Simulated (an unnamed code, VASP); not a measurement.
Hf4N2O: VASP beside the unnamed code

```
CELL_PARAMETERS angstrom
1.62463 0.93798 10.39225
-1.62463 0.93798 10.39225
0.00000 -1.87596 10.39225
ATOMIC_POSITIONS crystal
Hf 0.87497 0.87497 0.87497
Hf 0.12503 0.12503 0.12503
Hf 0.71257 0.71257 0.71257
Hf 0.28743 0.28743 0.28743
N 0.58314 0.58314 0.58314
N 0.41686 0.41686 0.41686
O 0.00000 0.00000 0.00000
```

Alike in both runs: functional PBE; k mesh 6 × 6 × 6; occupations gaussian, width 0.2 eV; no spin polarisation.

The unnamed code relaxed the structure, and its values are those at the end. VASP's run is a single point on that final structure, the one shown.

```csv
,VASP,unnamed code
version,VASP 6.6.1,unnamed code
potentials or method,"VASP PAW PBE potentials, release 64 (Hf_pv, N, O)","scalar-relativistic, plane waves, PAW"
plane-wave cutoff (eV),520,420
valence electrons in the cell,56,120
```

```csv
,VASP,unnamed code,unnamed code less VASP
gap on the k mesh at the Fermi level (eV),none,none,-
pressure (GPa),-2.1,-0.3,+1.85
rms of the force components (eV/Å),0.033,0.002,-0.0308
```

A gap of «none» marks a metal or a gap that the smearing closes. VASP's potentials hold 56 valence electrons a cell and the unnamed code's 120, so a difference there can come from the potentials and not from the codes.

The k mesh is coarse, so the values compare programs but aren't converged. Neither program's run includes spin-orbit coupling.

How long it took:

- unnamed code: 132 s of wall time on 1 thread of an Arm Neoverse V1, started by `dft run input.yaml --threads 1 --pin off --max-ram 2560MiB --backend cpu --events-out ev --progress --plain --runs-dir out`.

Each time is that of a single run on a host shared with other jobs, which can slow it. The unnamed code's time covers its whole relaxation, of 7 steps. The unnamed code was a development build.
